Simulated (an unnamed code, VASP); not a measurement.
## One calculation of Sb2Pt, two programs

```xyz
12
Lattice="6.4634 0.0000 0.0000 0.0000 6.4634 0.0000 0.0000 0.0000 6.4634" Properties=species:S:1:pos:R:3 pbc="T T T"
Sb    2.4196    2.4196    2.4196
Sb    0.8120    4.0437    5.6513
Sb    5.6513    0.8120    4.0437
Sb    4.0437    5.6513    0.8120
Sb    4.0437    4.0437    4.0437
Sb    5.6513    2.4196    0.8120
Sb    0.8120    5.6513    2.4196
Sb    2.4196    0.8120    5.6513
Pt    0.0000    0.0000    0.0000
Pt    3.2317    0.0000    3.2317
Pt    3.2317    3.2317    0.0000
Pt    0.0000    3.2317    3.2317
```

Alike in both runs: functional PBEsol; k mesh 5 × 5 × 5; occupations fermi-dirac, width 0.1 eV; no spin polarisation.

The unnamed code relaxed the structure, and its values are those at the end. VASP's run is a single point on that final structure, the one shown.

```csv
,VASP,unnamed code
version,VASP 6.6.1,unnamed code
potentials or method,"VASP PAW PBE potentials, release 64 (Sb, Pt)",PAW plane waves
plane-wave cutoff (eV),520,420
valence electrons in the cell,80,192
```

VASP gave:

* gap on the k mesh at the Fermi level (eV): none
* pressure (GPa): -0.2
* rms of the force components (eV/Å): 0.015

Question: What did the unnamed code give for the same quantities?

Answer: gap on the k mesh at the Fermi level (eV): none; pressure (GPa): 0.0; rms of the force components (eV/Å): 0.000.

VASP's potentials were made for PBE, not for PBEsol, and the unnamed code warns of the same on its side. A gap of «none» marks a metal or a gap that the smearing closes. VASP's potentials hold 80 valence electrons a cell and the unnamed code's 192, so a difference there can come from the potentials and not from the codes.

Neither program's run includes spin-orbit coupling.

Cost of the runs:

|  | unnamed code | VASP |
| --- | --- | --- |
| wall time | 29 s | not given |
| run on | 4 threads | 1 core |
| processor | Arm Neoverse V2 | virtual AMD Turin |
| launch command | `dft run input.yaml --threads 4 --pin off --max-ram 10240MiB --backend cpu --events-out ev --progress --plain --runs-dir out` | `mpirun -np 1 vasp_std > vasp.out` |

Each time is that of a single run on a shared host, so it is rough. The unnamed code's time covers its whole relaxation, of 5 steps. The unnamed code was a development build.
